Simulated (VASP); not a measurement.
# CoSi2 (Fm-3m) in VASP: single point with r2SCAN

Aim: the single point of CoSi2 with r2SCAN.

Everything below comes from runs of VASP 6.6.1. Logs are shortened: lines on timing, memory, paths and dates and some standing lists are left out, and cuts for length are marked.

## 1. The cell of the first run

The structure is cubic, space group Fm-3m (No. 225). Conventional cell: a = 5.315 Å, b = 5.315 Å, c = 5.315 Å, α = 90.00°, β = 90.00°, γ = 90.00°. Within 3.0 Å of Co (site symmetry m-3m) lie 8 Si at 2.30 Å. Si (site symmetry -43m) has 4 Co at 2.30 Å and 6 Si at 2.66 Å within 3.0 Å.

## 2. Single point, r2SCAN

File POSCAR:

```
CoSi2
1.0
    5.3149810709      0.0000000000      0.0000000000
    0.0000000000      5.3149810709      0.0000000000
    0.0000000000      0.0000000000      5.3149810709
Co Si
4 8
Direct
    0.0000000000      0.0000000000      0.0000000000
    0.0000000000      0.5000000000      0.5000000000
    0.5000000000      0.0000000000      0.5000000000
    0.5000000000      0.5000000000      0.0000000000
    0.2500000000      0.2500000000      0.2500000000
    0.7500000000      0.7500000000      0.7500000000
    0.2500000000      0.7500000000      0.7500000000
    0.7500000000      0.2500000000      0.2500000000
    0.7500000000      0.2500000000      0.7500000000
    0.2500000000      0.7500000000      0.2500000000
    0.7500000000      0.7500000000      0.2500000000
    0.2500000000      0.2500000000      0.7500000000
```

File INCAR.step1:

```
ALGO = Normal
EDIFF = 1E-5
ENCUT = 660
GGA = PE
GGA_COMPAT = F
ISMEAR = 1
LASPH = T
LCHARG = F
LREAL = F
LWAVE = T
NBANDS = 46
NELM = 120
PREC = Accurate
SIGMA = 0.1
```

File INCAR.step2:

```
ALGO = Normal
EDIFF = 1E-6
ENCUT = 660
GGA_COMPAT = F
ISIF = 2
ISMEAR = 1
ISTART = 1
LASPH = T
LCHARG = F
LMIXTAU = T
LREAL = F
LWAVE = F
METAGGA = R2SCAN
NBANDS = 46
NELM = 120
PREC = Accurate
SIGMA = 0.1
```

File KPOINTS:

```
k-points
0
Gamma
  10 10 10
```

Potentials or basis: VASP PAW PBE potentials, release 64 (Co, Si).

Started as:

```
$ cat potpaw_PBE.64/Co/POTCAR potpaw_PBE.64/Si/POTCAR > POTCAR
$ cp INCAR.step1 INCAR
$ mpirun -np 1 vasp_std > vasp.out
$ cp INCAR.step2 INCAR
$ mpirun -np 1 vasp_std > vasp.out
```

OUTCAR:

```text
EDIFF = 1E-6
   ENCUT = 660
   ISIF = 2
   ISMEAR = 1
   ISTART = 1
   LASPH = T
   LREAL = F
   METAGGA = R2SCAN
   NELM = 120
   PREC = Accurate

 ion  position               nearest neighbor table
   1  0.000  0.000  0.000-   5 2.30   6 2.30   7 2.30   8 2.30   9 2.30  10 2.30  11 2.30  12 2.30

   2  0.000  0.500  0.500-   5 2.30   6 2.30   7 2.30   8 2.30   9 2.30  10 2.30  11 2.30  12 2.30

   3  0.500  0.000  0.500-   5 2.30   6 2.30   7 2.30   8 2.30   9 2.30  10 2.30  11 2.30  12 2.30

   4  0.500  0.500  0.000-   5 2.30   6 2.30   7 2.30   8 2.30   9 2.30  10 2.30  11 2.30  12 2.30

   5  0.250  0.250  0.250-   1 2.30   2 2.30   3 2.30   4 2.30   8 2.66  10 2.66  12 2.66  12 2.66
                            10 2.66   8 2.66
   6  0.750  0.750  0.750-   1 2.30   2 2.30   3 2.30   4 2.30   7 2.66   9 2.66  11 2.66  11 2.66
                             9 2.66   7 2.66
   7  0.250  0.750  0.750-   1 2.30   2 2.30   3 2.30   4 2.30   6 2.66  10 2.66  12 2.66  10 2.66
                            12 2.66   6 2.66
   8  0.750  0.250  0.250-   1 2.30   2 2.30   3 2.30   4 2.30   5 2.66   9 2.66  11 2.66   9 2.66
                            11 2.66   5 2.66
   9  0.750  0.250  0.750-   1 2.30   2 2.30   3 2.30   4 2.30   6 2.66   8 2.66  12 2.66   8 2.66
                             6 2.66  12 2.66
  10  0.250  0.750  0.250-   1 2.30   2 2.30   3 2.30   4 2.30   5 2.66   7 2.66  11 2.66   7 2.66
                             5 2.66  11 2.66
  11  0.750  0.750  0.250-   1 2.30   2 2.30   3 2.30   4 2.30   6 2.66   8 2.66  10 2.66   6 2.66
                             8 2.66  10 2.66
  12  0.250  0.250  0.750-   1 2.30   2 2.30   3 2.30   4 2.30   5 2.66   7 2.66   9 2.66   5 2.66
                             7 2.66   9 2.66

  LATTYP: Found a simple cubic cell.
 ALAT       =     5.3149810709

  Lattice vectors:

 A1 = (   5.3149810709,   0.0000000000,   0.0000000000)
 A2 = (   0.0000000000,   5.3149810709,   0.0000000000)
 A3 = (   0.0000000000,   0.0000000000,   5.3149810709)

Analysis of symmetry for initial positions (statically):
=====================================================================
 Subroutine PRICEL returns following result:

  LATTYP: Found a face centered cubic cell.
 ALAT       =     5.3149810709

  Lattice vectors:

 A1 = (   2.6574905355,  -2.6574905355,   0.0000000000)
 A2 = (   2.6574905355,   0.0000000000,   2.6574905354)
 A3 = (   0.0000000000,  -2.6574905355,   2.6574905355)

   4 primitive cells build up your supercell.

 Routine SETGRP: Setting up the symmetry group for a
 simple cubic supercell.

 Subroutine GETGRP returns: Found 48 space group operations
 (whereof 48 operations were pure point group operations)
 out of a pool of 48 trial point group operations.

The static configuration has the point symmetry O_h .

Analysis of symmetry for dynamics (positions and initial velocities):
=====================================================================
 Subroutine PRICEL returns following result:

  LATTYP: Found a face centered cubic cell.
 ALAT       =     5.3149810709

  Lattice vectors:

 A1 = (   2.6574905355,  -2.6574905355,   0.0000000000)
 A2 = (   2.6574905355,   0.0000000000,   2.6574905354)
 A3 = (   0.0000000000,  -2.6574905355,   2.6574905355)

   4 primitive cells build up your supercell.

 Routine SETGRP: Setting up the symmetry group for a
 simple cubic supercell.

 Subroutine GETGRP returns: Found 48 space group operations
 (whereof 48 operations were pure point group operations)
 out of a pool of 48 trial point group operations.

The dynamic configuration has the point symmetry O_h .

 Subroutine INISYM returns: Found 48 space group operations
 (whereof 48 operations are pure point group operations),
 and found     4 'primitive' translations

----------------------------------------------------------------------------------------

                                     Primitive cell

  volume of cell :      37.5358

  direct lattice vectors                    reciprocal lattice vectors
     2.657490535 -2.657490535  0.000000000     0.188147425 -0.188147425 -0.188147425
     2.657490535  0.000000000  2.657490535     0.188147425  0.188147425  0.188147425
     0.000000000 -2.657490535  2.657490535    -0.188147425 -0.188147425  0.188147425

  length of vectors
     3.758259157  3.758259157  3.758259157     0.325880899  0.325880899  0.325880899

  position of ions in fractional coordinates (direct lattice)
     0.000000000  0.000000000  0.000000000
     0.750000000  0.750000000  0.750000000
     0.250000000  0.250000000  0.250000000

  ion indices of the primitive-cell ions
   primitive index   ion index
                 1           1
                 2           5
                 3           6

----------------------------------------------------------------------------------------

 KPOINTS: k-points

Automatic generation of k-mesh.
 Grid dimensions read from file:
 generate k-points for:   10   10   10

 Generating k-lattice:

  Cartesian coordinates                     Fractional coordinates (reciprocal lattice)
     0.018814742  0.000000000  0.000000000     0.100000000  0.000000000  0.000000000
     0.000000000  0.018814742  0.000000000     0.000000000  0.100000000  0.000000000
     0.000000000  0.000000000  0.018814742     0.000000000  0.000000000  0.100000000

  Length of vectors
     0.018814742  0.018814742  0.018814742

  Shift w.r.t. Gamma in fractional coordinates (k-lattice)
     0.000000000  0.000000000  0.000000000

 Subroutine IBZKPT returns following result:
 ===========================================

 Found     56 irreducible k-points:

 Following reciprocal coordinates:
            Coordinates               Weight
  0.000000  0.000000  0.000000      1.000000
  0.100000  0.000000  0.000000      6.000000
  0.200000  0.000000  0.000000      6.000000
  0.300000  0.000000  0.000000      6.000000
  0.400000  0.000000  0.000000      6.000000
  0.500000  0.000000  0.000000      3.000000
[... 16 lines left out ...]
  0.200000  0.100000  0.100000     24.000000
  0.300000  0.100000  0.100000     24.000000
 [... further k-points ...]
   k-points           NKPTS =     56   k-points in BZ     NKDIM =     56   number of bands    NBANDS=     46
   number of dos      NEDOS =    301   number of ions     NIONS =     12
   total plane-waves  NPLWV = 110592
   dimension x,y,z NGX =    48 NGY =   48 NGZ =   48
   dimension x,y,z NGXF=    96 NGYF=   96 NGZF=   96
   ions per type =               4   8
   NGX,Y,Z   is equivalent  to a cutoff of  15.01, 15.01, 15.01 a.u.
   NGXF,Y,Z  is equivalent  to a cutoff of  30.03, 30.03, 30.03 a.u.
 SYSTEM =  unknown system
   PREC   = accura    normal or accurate (medium, high low for compatibility)
   ISTART =      1    job   : 0-new  1-cont  2-samecut
   ICHARG =      0    charge: 1-file 2-atom 10-const
   ISPIN  =      1    spin polarized calculation?
   LNONCOLLINEAR =      F non collinear calculations
   LSORBIT =      F    spin-orbit coupling
   LASPH  =      T    aspherical Exc in radial PAW
   ENCUT  =  660.0 eV  48.51 Ry    6.96 a.u.  11.13 11.13 11.13*2*pi/ulx,y,z
   NELM   =    120;   NELMIN=  2; NELMDL=  0     # of ELM steps
   EDIFF  = 0.1E-05   stopping-criterion for ELM
   LREAL  =      F    real-space projection
   EDIFFG = 0.1E-04   stopping-criterion for IOM
   NSW    =      0    number of steps for IOM
   IBRION =     -1    ionic relax: 0-MD 1-quasi-New 2-CG
   NFREE  =      0    steps in history (QN), initial steepest desc. (CG)
   ISIF   =      2    stress and relaxation
   ISYM   =      2    0-nonsym 1-usesym 2-fastsym
   POTIM  = 0.5000    time-step for ionic-motion
   TEBEG  =    0.0;   TEEND  =   0.0 temperature during run
   PSTRESS=    0.0 pullay stress
   NELECT =      68.0000    total number of electrons
   NUPDOWN=      -1.0000    fix difference up-down
   EMIN   =  10.00;   EMAX   =-10.00  energy-range for DOS
   EFERMI =   0.00;   METHOD = LEGACY
   ISMEAR =     1;   SIGMA  =   0.10  broadening in eV -4-tet -1-fermi 0-gaus
   EFERMI_NEDOS =   21; number of points for ismear=-14 and -15
   IALGO  =     38    algorithm
   IMIX   =      4    mixing-type and parameters
     AMIX     =   0.40;   BMIX     =  1.00
     AMIX_MAG =   1.60;   BMIX_MAG =  1.00
  volume/ion in A,a.u.               =      12.51        84.43
  Fermi-wavevector in a.u.,A,eV,Ry     =   1.257215  2.375791 21.505213  1.580589
  Thomas-Fermi vector in A             =   2.390885
   LORBIT       =      0    0 simple, 1 ext, 2 COOP (PROOUT), +10 PAW based schemes
   METAGGA = R2SCAN    functional components
   LHFCALC =     F    Hartree Fock is set to
   AEXX    =    0.0000 exact exchange contribution
   IVDW    =     0    specifies the selected vdW correction
   LEPSILON=     F    determine dielectric tensor
   LRPA    =     F    only Hartree local field effects (RPA)
 non-spin polarized calculation
 Methfessel and Paxton  Order N= 1 SIGMA  =   0.10
  energy-cutoff  :      660.00
  volume of cell :      150.14
 maximum number of plane-waves:      5832
 NGX is ok and might be reduce to    48

 number of electron      67.9999979 magnetization

 Free energy of the ion-electron system (eV)
  ---------------------------------------------------
  ext. energy  EPLUGINS =         0.00000000
  ---------------------------------------------------
  free energy    TOTEN  =      -128.04069553 eV

  energy without entropy =     -128.03974077  energy(sigma->0) =     -128.04037728

 E-fermi :  10.2879     XC(G=0): -12.6575

 val. band max:       10.2764232290   @ k =   0.4000   0.3000   0.0000
 cond. band min:      10.3040052785   @ k =   0.3000   0.2000   0.0000
 fundamental gap:      0.0275820496
 Fermi energy:        10.2878909663

 k-point     1 :       0.0000    0.0000    0.0000
  band No.  band energies     occupation
      1      -3.6599      2.00000
      2       0.7556      2.00000
      3       0.7556      2.00000
      4       0.7556      2.00000
      5       2.5908      2.00000
      6       2.5908      2.00000
[... 38 lines left out ...]
     45      14.0330      0.00000
     46      14.0330      0.00000

 k-point     2 :       0.1000    0.0000    0.0000
  band No.  band energies     occupation
      1      -3.6055      2.00000
      2       0.3575      2.00000
      3       0.7975      2.00000
      4       0.7975      2.00000
      5       2.6421      2.00000
      6       2.6421      2.00000
[... 38 lines left out ...]
     45      15.0056      0.00000
     46      15.0056      0.00000

 k-point     3 :       0.2000    0.0000    0.0000
  band No.  band energies     occupation
      1      -3.4428      2.00000
      2      -0.3622      2.00000
      3       0.9225      2.00000
      4       0.9225      2.00000
      5       2.7953      2.00000
      6       2.7953      2.00000
[... 38 lines left out ...]
     45      15.0737      0.00000
     46      16.1078      0.00000

 k-point     4 :       0.3000    0.0000    0.0000
  band No.  band energies     occupation
      1      -3.1729      2.00000
      2      -1.0872      2.00000
      3       1.1286      2.00000
      4       1.1286      2.00000
      5       2.6289      2.00000
      6       2.6289      2.00000
[... 920 lines left out ...]
     45      14.9435      0.00000
     46      15.9494      0.00000

 k-point    23 :       0.2000    0.1000    0.1000
  band No.  band energies     occupation
      1      -3.3349      2.00000
      2      -0.2674      2.00000
      3       0.5794      2.00000
      4       0.5794      2.00000
      5       2.8961      2.00000
      6       2.8961      2.00000
[... 38 lines left out ...]
     45      15.3889      0.00000
     46      15.7771      0.00000

 k-point    24 :       0.3000    0.1000    0.1000
  band No.  band energies     occupation
      1      -3.0659      2.00000
      2      -0.9885      2.00000
      3       0.7977      2.00000
      4       0.7977      2.00000
      5       2.4097      2.00000
      6       2.4097      2.00000
[... 38 lines left out ...]
     45      15.0447      0.00000
     46      16.1914      0.00000

 [... further k-points ...]
[... 5 lines left out ...]
  --------------------------------------------------------------------------------------
  -------------------------------------------------------------------------------------
  Total       -0.1624211     -0.1624211     -0.1624211     -0.0000000      0.0000000      0.0000000
  in kB       -1.7331971     -1.7331971     -1.7331971     -0.0000000      0.0000000      0.0000000
  external PRESSURE =      -1.7331971 kB  Pullay stress =       0.0000000 kB

 VOLUME and BASIS-vectors are now :
 -----------------------------------------------------------------------------
  energy-cutoff  :      660.00
  volume of cell :      150.14
      direct lattice vectors                 reciprocal lattice vectors
     5.314981071  0.000000000  0.000000000     0.188147425  0.000000000  0.000000000
     0.000000000  5.314981071  0.000000000     0.000000000  0.188147425  0.000000000
     0.000000000  0.000000000  5.314981071     0.000000000  0.000000000  0.188147425

 POSITION                                       TOTAL-FORCE (eV/Angst)
 -----------------------------------------------------------------------------------
      0.00000      0.00000      0.00000         0.000000      0.000000     -0.000000
      0.00000      2.65749      2.65749        -0.000000      0.000000      0.000000
      2.65749      0.00000      2.65749        -0.000000      0.000000     -0.000000
      2.65749      2.65749      0.00000         0.000000      0.000000     -0.000000
      1.32875      1.32875      1.32875         0.000000     -0.000000      0.000000
      3.98624      3.98624      3.98624         0.000000     -0.000000     -0.000000
      1.32875      3.98624      3.98624        -0.000000     -0.000000      0.000000
      3.98624      1.32875      1.32875        -0.000000      0.000000     -0.000000
      3.98624      1.32875      3.98624         0.000000      0.000000      0.000000
      1.32875      3.98624      1.32875        -0.000000     -0.000000     -0.000000
      3.98624      3.98624      1.32875        -0.000000     -0.000000      0.000000
      1.32875      1.32875      3.98624         0.000000     -0.000000     -0.000000
 -----------------------------------------------------------------------------------
    total drift:                                0.000000      0.000000     -0.000000

  FREE ENERGIE OF THE ION-ELECTRON SYSTEM (eV)
  ---------------------------------------------------
  free  energy   TOTEN  =      -128.0406955304 eV

  energy  without entropy=     -128.0397407672  energy(sigma->0) =     -128.04037728
```

It took 45 min on 1 thread of Oxide Virtual Turin-like, shared host; peak memory 0.61 GiB.

Results:

* Free energy: -128.0407 eV
* Pressure: -0.2 GPa
* Band gap on the k mesh: zero (bands 34 and 35 overlap by 2.17 eV)

Caveat: the PAW data sets were made with another functional, which shifts forces and pressure a little. Spin polarisation is off, so any magnetic state and its effect on volume and gap are missing.

The gap in the log of VASP goes by the Fermi energy; the results here count the filled bands.